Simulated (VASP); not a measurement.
A run of VASP 6.6.1 is set up as follows.

The input INCAR:

```
SYSTEM = HoSi2O
PREC = Accurate ; ENCUT = 600
EDIFF = 1E-7 ; ISMEAR = 0
SIGMA = 0.1 ; LREAL = .False.
LASPH = .True. ; NELM = 200
ALGO = Normal ; ISIF = 3
LWAVE = .False. ; LCHARG = .False.
GGA = PE ; IBRION = 2
NSW = 100 ; EDIFFG = -0.01
GGA_COMPAT = .False. ; NELMIN = 4
LMAXMIX = 6
```

File KPOINTS:

```
Automatic mesh
0
Gamma
  12 12 10
  0 0 0
```

POSCAR

```
HoSi2O
1.0
    4.1167182278      0.0000000000      0.0000000000
    0.0000000000      4.1167182278      0.0000000000
    0.0000000000      0.0000000000      4.5983095671
Ho Si O
1 2 1
Direct
    0.0000000000      0.0000000000      0.5000000000
    0.5000000000      0.0000000000      0.0000000000
    0.0000000000      0.5000000000      0.0000000000
    0.0000000000      0.0000000000      0.0000000000
```

Potentials or basis: VASP PAW PBE potentials, release 64 (Ho_3, Si, O), 4f in core.

Command:

```bash
$ cat potpaw_PBE.64/Ho_3/POTCAR potpaw_PBE.64/Si/POTCAR potpaw_PBE.64/O/POTCAR > POTCAR
$ mpirun -np 1 vasp_std > vasp.out
```

(1) What does it give for the band gap on the k mesh?

(2) Estimate the space group after relaxing (to 0.1 Å).

(3) What does it give for the relaxed cell?

## Answers

(1) zero (an odd number of electrons rules out a gap without spin polarisation).

(2) P4/mmm (No. 123).

(3) a = 4.144 Å, b = 4.144 Å, c = 4.589 Å, α = 90.00°, β = 90.00°, γ = 90.00°.

Caveat: spin-orbit coupling is left out, which moves the levels of the heavy elements; the 4f electrons are frozen in the core, so they carry no moment and show no levels; an odd number of electrons without spin polarisation forces a metal; a magnetic or distorted state may lie lower; the run has no spin polarisation.

Time and hardware: the PBE cell relaxation behind this (4 atoms in its input) took 6.9 min of wall time on one MPI rank of AMD EPYC 9R45 (Zen 5). The host was shared with other jobs, which can slow a run.
